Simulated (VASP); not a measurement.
Set up this calculation in VASP 6.6.1, as the native input.

```yaml
Task: single point
Functional: PBE
Potentials_or_basis: VASP PAW PBE potentials, release 64 (B, N)
Cutoff: 600 eV
k_mesh: 18 × 18 × 16
Occupations: gaussian, width 0.1 eV
Spin: no spin polarisation
Dipole_correction: no
Further_INCAR_settings: ALGO = Normal; EDIFF = 1e-06; NBANDS = 12
```

The structure of B2N lies in POSCAR:

```
B2N
1.0
    2.9453949407      0.0000000000      0.0000000000
   -1.4726974704      2.5507868428      0.0000000000
    0.0000000000      0.0000000000      2.9765220648
B N
2 1
Direct
    0.3333333333      0.6666666667      0.5000000000
    0.6666666667      0.3333333333      0.5000000000
    0.0000000000      0.0000000000      0.0000000000
```

The input as run:

INCAR

```
SYSTEM = B2N
PREC = Accurate
ENCUT = 600
EDIFF = 1E-6
ISMEAR = 0
SIGMA = 0.1
LREAL = .False.
LASPH = .True.
NELM = 120
ALGO = Normal
ISIF = 2
LWAVE = .False.
LCHARG = .True.
GGA = PE
LELF = .True.
LVHAR = .True.
NBANDS = 12
GGA_COMPAT = .False.
```

KPOINTS

```
regular mesh
0
Gamma
  18 18 16
  0 0 0
```

Potentials or basis: VASP PAW PBE potentials, release 64 (B, N).

The run is started by

```sh
$ cat potpaw_PBE.64/B/POTCAR potpaw_PBE.64/N/POTCAR > POTCAR
$ mpirun -np 1 vasp_std > vasp.out
```

It gave:

| Item | Value |
| --- | --- |
| Pressure | -0.2 GPa |
| Band gap on the k mesh | zero (an odd number of electrons rules out a gap without spin polarisation) |

Caveat: an odd number of electrons without spin polarisation forces a metal; a magnetic or distorted state may lie lower.

It took 60 s on 1 thread of Intel Xeon 8481C (shared host), peak memory 0.21 GiB.
